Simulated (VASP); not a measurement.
Write the native input for VASP 6.6.1 that does the following.

```yaml
Task: single point
Functional: PBE
Potentials_or_basis: VASP PAW PBE potentials, release 64 (O, H, Li_sv, Cl)
Cutoff: 650 eV
k_mesh: 1 × 1 × 1
Occupations: fermi-dirac, width 0.02 eV
Spin: no spin polarisation
Dipole_correction: no
Further_INCAR_settings: ALGO = Normal; EDIFF = 1e-06; NBANDS = 45
```

The structure of LiH12ClO6 lies in POSCAR:

```
LiH12ClO6
1.0
    6.0731780000      0.0000000000      0.0000000000
    0.0000000000      6.0731780000      0.0000000000
    0.0000000000      0.0000000000      6.0731780000
O H Li Cl
6 12 1 1
Direct
    0.7282513373      0.3292839433      0.1405359764
    0.4334304050      0.3686702415      0.8440720822
    1.0274851157      0.7001935395      0.9115820416
    0.6578269236      0.9362478755     -0.0045939704
   -0.0139795013      0.9172792235      0.5259355151
    0.8052950202      0.2910173224      0.6014314087
    0.5616663961      0.3437574199      0.1694499980
    0.7611994906      0.1821616294      0.1082135251
    0.4403131277      0.4974825371      0.7364513275
    0.4324259885      0.4796170967      0.9852831582
    1.0922288133      0.8235721067      0.8464925612
    0.8995949073      0.6789032036      1.0241260836
    0.5221483711      0.8906704200      0.0630806474
    0.7807609130      0.9464731645      0.0948926575
   -0.0350722472      1.0443626055      0.6179466500
    0.1167592980      0.9035631757      0.4457303903
    0.7361055447      0.4031497183      0.4909291313
    0.7240196154      0.3621826991      0.7137284631
    0.0384148135      0.4897435906      0.6815212727
    0.3583461575      0.6473052494      0.4461091047
```

These files were run (other wordings do the same):

INCAR

```
SYSTEM = LiH12ClO6
PREC = Accurate
ENCUT = 650
EDIFF = 1E-6
ISMEAR = -1
SIGMA = 0.02
LREAL = .FALSE.
LASPH = .TRUE.
NELM = 120
ALGO = Normal
ISIF = 2
LWAVE = .FALSE.
LCHARG = .TRUE.
GGA = PE
LELF = .TRUE.
LVHAR = .TRUE.
NBANDS = 45
GGA_COMPAT = .FALSE.
```

KPOINTS

```
Automatic mesh
0
G
  1 1 1
  0 0 0
```

Potentials or basis: VASP PAW PBE potentials, release 64 (O, H, Li_sv, Cl).

The run is started by

```console
$ cat potpaw_PBE.64/O/POTCAR potpaw_PBE.64/H/POTCAR potpaw_PBE.64/Li_sv/POTCAR potpaw_PBE.64/Cl/POTCAR > POTCAR
$ mpirun -np 1 vasp_gam > vasp.out
```

Results of the run:

| Item | Value |
| --- | --- |
| Pressure | 2.4 GPa |
| Largest force | 5.331 eV/Å |

Caveat: the k points lie up to 1.03 Å⁻¹ apart, too coarse for converged energies, forces and pressures.

It took 32 s on 1 thread of Intel Xeon 8481C, on a shared host, peak memory 0.35 GiB.
